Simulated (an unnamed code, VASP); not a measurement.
## One calculation of Cs2H3, two programs

```
Cs H
1.0
     7.64399    0.00000    0.00000
    -3.82200    6.61989    0.00000
     0.00000    0.00000    4.09713
Cs H
2 3
Direct
  0.33333 0.66667 0.50000
  0.66667 0.33333 0.50000
  0.50000 0.00000 0.00000
  0.00000 0.50000 0.00000
  0.50000 0.50000 0.00000
```

Alike in both runs: functional PBE; k mesh 6 × 6 × 10; occupations gaussian, width 0.1 eV; no spin polarisation.

The unnamed code relaxed the structure, and its values are those at the end. VASP's run is a single point on that final structure, the one shown.

|  | VASP | unnamed code |
| --- | --- | --- |
| version | VASP 6.6.1 | unnamed code |
| potentials or method | VASP PAW PBE potentials, release 64 (Cs_sv, H) | scalar-relativistic, plane waves, PAW |
| plane-wave cutoff (eV) | 520 | 420 |
| valence electrons in the cell | 21 | 21 |

```csv
,VASP,unnamed code,unnamed code less VASP
gap on the k mesh at the Fermi level (eV),none,none,-
pressure (GPa),0.0,0.0,0.00
```

A gap of «none» marks a metal or a gap that the smearing closes. The unnamed code's warnings: xc potential rough in thin density.

Spin-orbit coupling is off throughout.

Run times:

- unnamed code: 14 s of wall time on 1 thread of an Intel Xeon Platinum 8488C (Sapphire Rapids), started by `dft run input.yaml --threads 1 --pin off --max-ram 2560MiB --backend cpu --events-out ev --progress --plain --runs-dir out`.

Each time is that of a single run on a host shared with other jobs, which can slow it. The unnamed code's time covers its whole relaxation, of 2 steps. The unnamed code was a development build.
